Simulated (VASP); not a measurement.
Crystal: Tb3YPb.

```xyz
5
Lattice="5.2948 0.0000 0.0000 -2.6474 4.5855 0.0000 0.0000 0.0000 6.2759" Properties=species:S:1:pos:R:3 pbc="T T T"
Tb    2.6474    0.0000    3.1379
Tb   -1.3237    2.2927    3.1379
Tb    1.3237    2.2927    3.1379
Y     0.0000    0.0000    0.0000
Pb    0.0000    0.0000    3.1379
```

The cell was generated, and may not be a known phase.

| Item | Value |
| --- | --- |
| Program | VASP 6.6.1 |
| Task | relaxation of cell and atoms |
| Functional | PBE |
| Potentials or basis | VASP PAW PBE potentials, release 64 (Tb_3, Y_sv, Pb_d), 4f in core |
| Cutoff | 500 eV |
| k mesh | 4 × 4 × 3 |
| Occupations | gaussian, width 0.2 eV |
| Spin | no spin polarisation |

At the start: pressure 30.7 GPa; volume 30.47 Å³/atom.

Q: How do energy, volume and symmetry change on relaxing?

A: Over 6 steps the energy falls by 1548.7 meV/atom and the volume is 42.47 Å³/atom (+39.3 %); space group P6/mmm (No. 191, to 0.1 Å) before and after.

Step by step:
```csv
step,energy change (eV),largest force (eV/Å),pressure (GPa),volume (Å³)
1,0.0000,0.0000,30.69,152.37
2,-5.4793,0.0000,-5.00,305.77
3,-7.5931,0.0000,-1.33,225.74
4,-7.5929,0.0000,-1.13,224.14
5,-7.7329,0.0000,-0.28,215.08
6,-7.7436,0.0000,0.07,212.33
```

Final structure:
```
Tb Y Pb
1.0
     6.47381    0.00000    0.00000
    -3.23690    5.60648    0.00000
     0.00000    0.00000    5.84998
Tb Y Pb
3 1 1
Direct
  0.50000 0.00000 0.50000
  0.00000 0.50000 0.50000
  0.50000 0.50000 0.50000
  0.00000 0.00000 0.00000
  0.00000 0.00000 0.50000
```

Caveat: the volume moved by over 15 % at a fixed basis, so the end points are rough.

The PBE cell relaxation behind this (5 atoms in its input) took 8.2 min of wall time on one MPI rank of Intel Xeon 6975P-C (Granite Rapids). Command: `mpirun -np 1 vasp_std > vasp.out`. The host was shared, so the time is rough.
